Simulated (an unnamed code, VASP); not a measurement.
Li3H8: VASP beside the unnamed code

INCAR

```
SYSTEM = Li3H8
ALGO = Normal
EDIFF = 1E-7
EDIFFG = -0.04
ENCUT = 910
GGA = PE
GGA_COMPAT = .FALSE.
IBRION = 2
ISIF = 3
ISMEAR = 0
LASPH = .TRUE.
LCHARG = .FALSE.
LREAL = .FALSE.
LWAVE = .FALSE.
NELM = 120
NELMIN = 4
NSW = 90
PREC = Accurate
SIGMA = 0.1
```

KPOINTS

```
k-points
0
G
  6 6 6
  0 0 0
```

File POSCAR:

```
Li3H8
1.0
    3.0259318500      1.7470225700      5.3694405400
   -3.0259318500      1.7470225700      5.3694405400
    0.0000000000     -3.4940451400      5.3694405400
Li H
3 8
Direct
    0.5432571900      0.5432571900      0.5432571900
    0.4567428100      0.4567428100      0.4567428100
    0.0000000000      0.0000000000      0.0000000000
    0.0000000000      0.0000000000      0.5000000000
    0.5000000000      0.0000000000      0.0000000000
    0.0000000000      0.5000000000      0.0000000000
    0.7832253300      0.7832253300      0.7832253300
    0.2167746700      0.2167746700      0.2167746700
    0.5000000000      0.5000000000      0.0000000000
    0.0000000000      0.5000000000      0.5000000000
    0.5000000000      0.0000000000      0.5000000000
```

Input for the unnamed code:

```yaml
crystal:
  lattice:
    - [3.02593185, 1.74702257, 5.36944054]
    - [-3.02593185, 1.74702257, 5.36944054]
    - [0.0, -3.49404514, 5.36944054]
  atoms:
    - { symbol: Li, position: [0.54325719, 0.54325719, 0.54325719] }
    - { symbol: Li, position: [0.45674281, 0.45674281, 0.45674281] }
    - { symbol: Li, position: [0.0, 0.0, 0.0] }
    - { symbol: H, position: [0.0, 0.0, 0.5] }
    - { symbol: H, position: [0.5, 0.0, 0.0] }
    - { symbol: H, position: [0.0, 0.5, 0.0] }
    - { symbol: H, position: [0.78322533, 0.78322533, 0.78322533] }
    - { symbol: H, position: [0.21677467, 0.21677467, 0.21677467] }
    - { symbol: H, position: [0.5, 0.5, 0.0] }
    - { symbol: H, position: [0.0, 0.5, 0.5] }
    - { symbol: H, position: [0.5, 0.0, 0.5] }
basis:
  ecutwfc: 420
kpoints:
  mp_grid: { grid: [6, 6, 6] }
hamiltonian:
  xc: pbe
scf:
  occupations: { method: gaussian, width: 0.1 }
  lower_state_search: "off"
output:
  forces: true
  stress: true
  eigenvalues: true
relax:
  adjacent_minimum: "off"
  f_tol: 0.04
  max_steps: 70
  cell: { stress_tol: 0.4 }
```

Alike in both runs: task relaxation of cell and atoms; functional PBE; k mesh 6 × 6 × 6; occupations gaussian, width 0.1 eV; no spin polarisation.

```csv
,VASP,unnamed code
version,VASP 6.6.1,unnamed code
potentials or method,"VASP PAW PBE potentials, release 64 (Li_sv, H_h), cutoff 910 eV","scalar-relativistic, plane waves, PAW"
valence electrons in the cell,17,17
```

```tsv
	VASP	unnamed code	unnamed code less VASP
gap on the k mesh at the Fermi level, each at its own relaxed structure (eV)	none	none	-
relaxed volume (Å³/atom)	6.91	7.06	+0.152
relaxed cell length with the largest relative difference (Å)	5.531	5.609	+0.0778
```

A gap of «none» marks a metal or a gap that the smearing closes.

Noted on VASP's run: the volume moved by over 15 %.

Time and hardware:

|  | VASP | unnamed code |
| --- | --- | --- |
| wall time | not given | 48 s |
| run on | 1 core | 1 thread |
| processor | Intel Xeon 6975P-C (Granite Rapids) | Intel Xeon at 2.7 GHz |
| launch command | `mpirun -np 1 vasp_std > vasp.out` | `dft run input.yaml --threads 1 --pin off --max-ram 2560MiB --backend cpu --events-out ev --progress --plain --runs-dir out` |

Each run was timed once on a host shared with other jobs, which can slow it. The unnamed code's time covers its whole relaxation, of 9 steps. The unnamed code was a development build. These times show the scale of the cost.
